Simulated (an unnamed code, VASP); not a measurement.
## Two plane-wave programs on Ga2B3As5

```
Ga B As
1.0
    -1.81221    1.81221   13.26693
     1.81221   -1.81221   13.26693
     1.81221    1.81221  -13.26693
Ga B As
2 3 5
Direct
  0.69129 0.69129 0.00000
  0.30871 0.30871 0.00000
  0.91199 0.91199 0.00000
  0.50000 0.50000 0.00000
  0.08801 0.08801 0.00000
  0.25000 0.75000 0.50000
  0.86848 0.36848 0.50000
  0.45607 0.95607 0.50000
  0.04393 0.54393 0.50000
  0.63152 0.13152 0.50000
```

Alike in both runs: functional PBE; k mesh 6 × 6 × 6; occupations gaussian, width 0.1 eV; no spin polarisation.

The unnamed code relaxed the structure, and its values are those at the end. VASP's run is a single point on that final structure, the one shown.

|  | VASP | unnamed code |
| --- | --- | --- |
| version | VASP 6.6.1 | unnamed code |
| potentials or method | VASP PAW PBE potentials, release 64 (Ga_d, B, As) | scalar-relativistic, plane waves, PAW |
| plane-wave cutoff (eV) | 520 | 420 |
| valence electrons in the cell | 60 | 110 |

```tsv
	VASP	unnamed code	unnamed code less VASP
gap on the k mesh at the Fermi level (eV)	0.27	0.28	+0.008
least direct gap on the mesh (eV)	0.28	0.28	+0.008
pressure (GPa)	0.3	0.0	-0.31
rms of the force components (eV/Å)	0.002	0.005	+0.0024
```

VASP's potentials hold 60 valence electrons a cell and the unnamed code's 110, so a difference there can come from the potentials and not from the codes.

Run times:

- unnamed code: 119 s of wall time on 4 threads of an AMD EPYC (Zen 3), started by `dft run input.yaml --threads 4 --pin off --max-ram 8192MiB --backend cpu --events-out ev --progress --plain --runs-dir out`.

Each time is that of a single run on a host shared with other jobs, which can slow it. The unnamed code's time covers its whole relaxation, of 6 steps. The unnamed code was a development build.
